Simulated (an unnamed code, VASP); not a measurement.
# SnPbO2: VASP beside the unnamed code

```
Sn Pb O
1.0
     3.94424    0.00000    0.00000
     0.00000    3.94424    0.00000
     0.00000    0.00000    5.19088
Sn Pb O
1 1 2
Direct
  0.50000 0.50000 0.21577
  0.00000 0.00000 0.76093
  0.50000 0.00000 0.01165
  0.00000 0.50000 0.01165
```

Alike in both runs: task relaxation of cell and atoms; functional PBE; k mesh 8 × 8 × 6; occupations gaussian, width 0.02 eV; no spin polarisation.

|  | VASP | unnamed code |
| --- | --- | --- |
| version | VASP 6.6.1 | unnamed code |
| potentials or method | VASP PAW PBE potentials, release 64 (Sn_d, Pb_d, O) | scalar-relativistic, plane waves, PAW |
| plane-wave cutoff (eV) | 600 | 420 |
| valence electrons in the cell | 40 | 40 |

|  | VASP | unnamed code | unnamed code less VASP |
| --- | --- | --- | --- |
| gap on the k mesh at the Fermi level, each at its own relaxed structure (eV) | 1.04 | 1.08 | +0.037 |
| relaxed volume (Å³/atom) | 20.23 | 20.36 | +0.127 |
| relaxed length of the cell vector where the two differ most in proportion (Å) | 5.196 | 5.233 | +0.0373 |

Spin-orbit coupling is off throughout.

Run times:

|  | VASP | unnamed code |
| --- | --- | --- |
| wall time | not given | 112 s |
| run on | 1 core | 1 thread |
| processor | Intel Xeon (Emerald Rapids) | Intel Xeon at 2.7 GHz |
| launch command | `mpirun -np 1 vasp_std > vasp.out` | `dft run input.yaml --threads 1 --pin off --max-ram 2560MiB --backend cpu --events-out ev --progress --plain --runs-dir out` |

Each run was timed once on a shared host, so it is rough. The unnamed code's time covers its whole relaxation, of 7 steps. The unnamed code was a development build. These times show the scale of the cost.
